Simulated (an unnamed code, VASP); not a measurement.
# Two plane-wave programs on Mg2ZnO3

POSCAR

```
Mg2ZnO3
1.0
    2.9912043482      0.0000000000      0.0000000000
   -1.4956021741      2.5904589534      0.0000000000
    0.0000000000      0.0000000000      7.3061051300
Mg Zn O
2 1 3
Direct
    0.3333333333      0.6666666667      0.6659208989
    0.6666666667      0.3333333333      0.3340791011
    0.0000000000      0.0000000000      0.0000000000
    0.3333333333      0.6666666667      0.1717360259
    0.6666666667      0.3333333333      0.8282639741
    0.0000000000      0.0000000000      0.5000000000
```

Contents of INCAR.step1:

```
ALGO = Normal ; EDIFF = 1E-4
ENCUT = 520 ; GGA = PE
ISMEAR = 0 ; LASPH = T
LCHARG = F ; LREAL = F
LWAVE = T ; NBANDS = 26
NELM = 100 ; PREC = Accurate
SIGMA = 0.01
```

The input INCAR.step2:

```
ALGO = Normal ; EDIFF = 1E-7
ENCUT = 520 ; ISIF = 2
ISMEAR = 0 ; ISTART = 1
LASPH = T ; LCHARG = T
LELF = T ; LMIXTAU = T
LREAL = F ; LVHAR = T
LWAVE = F ; METAGGA = R2SCAN
NBANDS = 26 ; NELM = 100
PREC = Accurate ; SIGMA = 0.01
```

Contents of KPOINTS:

```
k-points
0
Gamma
  12 12 4
```

Input for the unnamed code:

```yaml
crystal:
  lattice:
    - [2.9912043482, 0.0, 0.0]
    - [-1.4956021741, 2.5904589534, 0.0]
    - [0.0, 0.0, 7.30610513]
  atoms:
    - { symbol: Mg, position: [0.3333333333, 0.6666666667, 0.6659208989] }
    - { symbol: Mg, position: [0.6666666667, 0.3333333333, 0.3340791011] }
    - { symbol: Zn, position: [0.0, 0.0, 0.0] }
    - { symbol: O, position: [0.3333333333, 0.6666666667, 0.1717360259] }
    - { symbol: O, position: [0.6666666667, 0.3333333333, 0.8282639741] }
    - { symbol: O, position: [0.0, 0.0, 0.5] }
kpoints:
  mp_grid: { grid: [12, 12, 4] }
  band_path:
    path:
      - [0.0, 0.0, 0.0]
      - [0.5, 0.0, 0.0]
      - [0.3333333333, 0.3333333333, 0.0]
      - [0.0, 0.0, 0.5]
      - [0.5, 0.0, 0.5]
      - [0.3333333333, 0.3333333333, 0.5]
    npoints: 1
hamiltonian:
  xc: r2scan
scf:
  occupations: { method: fixed }
  n_extra_bands: 5
output:
  forces: true
  stress: true
  eigenvalues: true
  write_density: true
  write_potential: true
  elf: true
  volumetric_format: npy
```

Alike in both runs: task single point; functional r2SCAN; k mesh 12 × 12 × 4; no spin polarisation.

|  | VASP | unnamed code |
| --- | --- | --- |
| version | VASP 6.6.1 | unnamed code |
| potentials or method | VASP PAW PBE potentials, release 64 (Mg, Zn, O) | plane waves, PAW |
| plane-wave cutoff (eV) | 520 | 500 |
| occupations | gaussian, width 0.01 eV | fixed |
| valence electrons in the cell | 34 | 50 |

|  | VASP | unnamed code | unnamed code less VASP |
| --- | --- | --- | --- |
| gap on the k mesh at the Fermi level (eV) | 3.87 | 3.90 | +0.021 |
| pressure (GPa) | -0.3 | 0.0 | +0.29 |
| traceless stress, the component that is largest in VASP (GPa) | 0.07 | 0.00 | -0.069 |
| rms of the force components (eV/Å) | 0.035 | 0.000 | -0.0346 |

VASP's potentials were made for PBE, not for r2SCAN. Atom by atom the forces differ by 0.035 eV/Å (rms over components). VASP's potentials hold 34 valence electrons a cell and the unnamed code's 50, so a difference there can come from the potentials and not from the codes.

Cost of the runs:

|  | unnamed code | VASP |
| --- | --- | --- |
| wall time | 5 s | not given |
| run on | 4 threads | 1 core |
| processor | Arm Neoverse V1 | Intel Xeon 8259CL |
| launch command | `dft run input.yaml --threads 4 --pin off --max-ram 4608MiB --backend cpu --events-out ev --progress --plain --runs-dir out` | `mpirun -np 1 vasp_std > vasp.out` |

Each time is that of a single run on a host shared with other jobs, which can slow it. A time includes anything else that the run computed. The unnamed code was a development build. These times show the scale of the cost.
